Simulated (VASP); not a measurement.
A run of VASP 6.6.1 is set up as follows.

File INCAR:

```
SYSTEM = Fe
PREC = Accurate
ENCUT = 600
EDIFF = 1E-6
ISMEAR = -1
SIGMA = 0.02
LREAL = .FALSE.
LASPH = .TRUE.
NELM = 200
ALGO = Normal
ISIF = 2
LWAVE = .FALSE.
LCHARG = .FALSE.
ISPIN = 2
MAGMOM = 3.5
LORBIT = 11
LMAXMIX = 4
GGA = RE
NBANDS = 14
GGA_COMPAT = .FALSE.
```

KPOINTS

```
Automatic mesh
0
Gamma
  13 13 13
  0.5 0.5 0.5
```

POSCAR

```
Fe
1.0
   -1.4263187698      1.4263187698      1.4263187698
    1.4263187698     -1.4263187698      1.4263187698
    1.4263187698      1.4263187698     -1.4263187698
Fe
1
Direct
    0.0000000000      0.0000000000      0.0000000000
```

Potentials or basis: VASP PAW PBE potentials, release 64 (Fe).

Launch:

```bash
$ cat potpaw_PBE.64/Fe/POTCAR > POTCAR
$ mpirun -np 1 vasp_std > vasp.out
```

Task: Predict the net moment.

Result: 2.23 μB per cell.

Task: Predict the site moments.

Result: Fe +2.24 μB.

Task: Estimate the pressure.

Result: 0.2 GPa.

Caveat: the PAW data sets were made with another functional, which shifts forces and pressure a little.

The revPBE single point behind this needed 25 s of wall time on one MPI rank of Intel Xeon 8481C. The host was shared with other jobs.
